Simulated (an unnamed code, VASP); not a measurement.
## Bi: VASP beside the unnamed code

INCAR

```
ALGO = Normal
DIPOL = 0.5 0.5 0.500
EDIFF = 1E-7
ENCUT = 520
IDIPOL = 3
ISIF = 2
ISMEAR = 0
LASPH = T
LCHARG = F
LDIPOL = T
LREAL = F
LWAVE = F
NBANDS = 22
NELM = 60
PREC = Accurate
SIGMA = 0.02
```

Contents of KPOINTS:

```
k-points
0
Gamma
  9 9 1
```

POSCAR

```
Bi
1.0
    4.0810000000      0.0000000000      0.0000000000
   -2.0405000000      3.5342496729      0.0000000000
    0.0000000000      0.0000000000     28.0000000000
Bi
2
Direct
    0.3333333333      0.6666666667      0.5262500000
    0.6666666667      0.3333333333      0.4737500000
```

Input for the unnamed code:

```yaml
crystal:
  lattice:
    - [4.081, 0.0, 0.0]
    - [-2.0405, 3.5342496729, 0.0]
    - [0.0, 0.0, 28.0]
  atoms:
    - { symbol: Bi, position: [0.3333333333, 0.6666666667, 0.52625] }
    - { symbol: Bi, position: [0.6666666667, 0.3333333333, 0.47375] }
  periodic: [true, true, false]
basis:
  ecutwfc: 420
kpoints:
  mp_grid: { grid: [9, 9, 1] }
hamiltonian:
  xc: lda
scf:
  occupations: { method: gaussian, width: 0.02 }
output:
  forces: true
  stress: true
  eigenvalues: true
```

Alike in both runs: task single point; functional LDA; k mesh 9 × 9 × 1; occupations gaussian, width 0.02 eV; no spin polarisation.

|  | VASP | unnamed code |
| --- | --- | --- |
| version | VASP 6.6.1 | unnamed code |
| potentials or method | VASP PAW LDA potentials, release 64 (Bi_d) | scalar-relativistic, plane waves, PAW |
| plane-wave cutoff (eV) | 520 | 420 |
| valence electrons in the cell | 30 | 30 |

|  | VASP | unnamed code | unnamed code less VASP |
| --- | --- | --- | --- |
| gap on the k mesh at the Fermi level (eV) | 0.75 | 0.75 | -0.003 |
| least direct gap on the mesh (eV) | 0.75 | 0.75 | -0.003 |
| rms of the force components (eV/Å) | 1.851 | 1.803 | -0.0480 |

LDA's correlation is that of Perdew and Zunger in VASP and of Perdew and Wang (1992) in the unnamed code. Atom by atom the forces differ by 0.048 eV/Å (rms over components).

Spin-orbit coupling is off throughout.

Time and hardware:

- unnamed code: 5.8 s of wall time on 1 thread of an Arm Neoverse V1, started by `dft run input.yaml --threads 1 --pin off --max-ram 3072MiB --backend cpu --events-out ev --progress --plain --runs-dir out`.

Each time is that of a single run on a host shared with other jobs, which can slow it. A time includes anything else that the run computed. The unnamed code was a development build.
